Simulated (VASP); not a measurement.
A run of VASP 6.6.1:

The input INCAR:

```
SYSTEM = TiPd3
ALGO = Normal
EDIFF = 1E-6
ENCUT = 520
GGA = PS
ISIF = 2
ISMEAR = -1
LASPH = .True.
LCHARG = .True.
LELF = .True.
LREAL = .False.
LVHAR = .True.
LWAVE = .False.
NBANDS = 29
NELM = 60
PREC = Accurate
SIGMA = 0.1
```

The input KPOINTS:

```
k-points
0
Gamma
  4 4 4
  0 0 0
```

File POSCAR:

```
TiPd3
1.0
    3.8439100000     -0.0279700000      0.0426600000
   -0.0279700000      3.8583200000      0.0259900000
    0.0426600000      0.0259900000      3.9558900000
Ti Pd
1 3
Direct
    0.9943576209      0.0024068223      0.9982431059
    0.9963900000      0.4975000000      0.5136600000
    0.4996400000      0.9959800000      0.4965300000
    0.5107100000      0.5031000000      0.9963000000
```

Potentials or basis: VASP PAW PBE potentials, release 64 (Ti_sv, Pd).

Launch:

```sh
$ cat potpaw_PBE.64/Ti_sv/POTCAR potpaw_PBE.64/Pd/POTCAR > POTCAR
$ mpirun -np 1 vasp_std > vasp.out
```

Hardware: 1 thread of AMD EPYC 7R13 (shared host).

Problem. Estimate the wall time of this run.

Solution. Run time: 2.2 min on 1 thread of AMD EPYC 7R13, with other jobs on the host, peak memory 0.17 GiB. Counts: scf iterations 15, k points 36.
